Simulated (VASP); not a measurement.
A run of VASP 6.6.1 is set up as follows.

File INCAR:

```
ALGO = Normal
EDIFF = 1E-6
ENCUT = 500
GGA = PS
GGA_COMPAT = F
ISIF = 2
ISMEAR = 0
LASPH = T
LCHARG = T
LELF = T
LREAL = F
LVHAR = T
LWAVE = F
NBANDS = 16
NELM = 120
PREC = Accurate
SIGMA = 0.1
```

Contents of KPOINTS:

```
k-points
0
Gamma
  24 24 20
```

POSCAR

```
TiB2
1.0
    3.0174023140      0.0000000029      0.0000000000
   -1.5087011595      2.6131470559      0.0000000000
    0.0000000000      0.0000000000      3.1843930487
Ti B
1 2
Direct
    0.0000000000      0.0000000000      0.0000000000
    0.3333333333      0.6666666667      0.5000000000
    0.6666666667      0.3333333333      0.5000000000
```

Potentials or basis: VASP PAW PBE potentials, release 64 (Ti_sv, B).

Run with:

```console
$ cat potpaw_PBE.64/Ti_sv/POTCAR potpaw_PBE.64/B/POTCAR > POTCAR
$ mpirun -np 1 vasp_std > vasp.out
```

(1) What does it give for the band gap on the k mesh?

(2) Estimate the pressure.

## Answers

(1) zero (bands 9 and 10 overlap by 0.72 eV).

(2) 0.4 GPa.

Caveat: the PAW data sets were made with another functional, which shifts forces and pressure a little.

Timing: the PBEsol single point behind this (3 atoms in its input) took 2.9 min of wall time on one MPI rank of Intel Xeon 8481C. The host was shared, so the time is rough.
